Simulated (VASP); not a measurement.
A run of VASP 6.6.1 is set up as follows.

File INCAR:

```
ALGO = Normal
EDIFF = 1E-6
ENCUT = 520
GGA = PS
GGA_COMPAT = F
ISIF = 2
ISMEAR = -1
IVDW = 13
LASPH = T
LCHARG = F
LREAL = F
LWAVE = F
NBANDS = 60
NELECT = 92.0
NELM = 120
PREC = Accurate
SIGMA = 0.05
```

The input KPOINTS:

```
Automatic mesh
0
Gamma
  2 2 2
  0.5 0.5 0.5
```

The input POSCAR:

```
Al3Zn2CrO8
1.0
    0.0000000000      4.0454030000      4.0454030000
    4.0454030000      0.0000000000      4.0454030000
    4.0454030000      4.0454030000      0.0000000000
Zn Cr Al O
2 1 3 8
Direct
    0.1204840000      0.1261730000      0.1257510000
    0.8779020000      0.8677060000      0.8843640000
    0.4942850000      0.5055470000      0.4982720000
    0.4989710000      0.5016420000      0.0038330000
    0.5005460000      0.0019170000      0.4982720000
    0.0032530000      0.4963640000      0.5007630000
    0.2646450000      0.2678260000      0.2618080000
    0.2627160000      0.2636230000      0.7056610000
    0.2576750000      0.7053100000      0.2658170000
    0.7077710000      0.2680110000      0.2592350000
    0.7331280000      0.7325640000      0.2955250000
    0.7356820000      0.7393730000      0.7377300000
    0.7347930000      0.2963140000      0.7374470000
    0.2906150000      0.7365410000      0.7324910000
```

Potentials or basis: VASP PAW PBE potentials, release 64 (Zn, Cr_pv, Al, O).

Launch:

```console
$ cat potpaw_PBE.64/Zn/POTCAR potpaw_PBE.64/Cr_pv/POTCAR potpaw_PBE.64/Al/POTCAR potpaw_PBE.64/O/POTCAR > POTCAR
$ mpirun -np 1 vasp_std > vasp.out
```

Q: What does it give for the dispersion energy per atom?

A: -0.149 eV.

Q: What does it give for the largest force?

A: 0.861 eV/Å.

Forces on the atoms (eV/Å):
```
Zn   0.122  0.350  0.404
Zn  -0.034 -0.780  0.080
Cr  -0.076  0.833 -0.114
Al  -0.614 -0.420  0.285
Al  -0.033  0.207 -0.044
Al   0.423 -0.358 -0.566
O   -0.263 -0.011 -0.307
O    0.295  0.464 -0.023
O    0.449 -0.177  0.713
O    0.172  0.335 -0.055
O    0.017 -0.140  0.284
O   -0.221 -0.319 -0.214
O   -0.442 -0.019 -0.459
O    0.205  0.035  0.017
```

Caveat: the k points lie up to 0.67 Å⁻¹ apart; the cell carries a net charge on a neutralising background, which shifts energy and pressure; the cell is charged against a uniform background, so pressure and absolute levels hang on convention; the PAW data sets were made with another functional, which shifts forces and pressure a little; the run has no spin polarisation. Spin polarisation is off, so any magnetic state and its effect on volume and gap are missing.

Time and hardware: the PBEsol+D4 single point behind this (14 atoms in its input) took 3.9 min of wall time on one MPI rank of Intel Xeon Platinum 8375C (Ice Lake). The host was shared with other jobs.
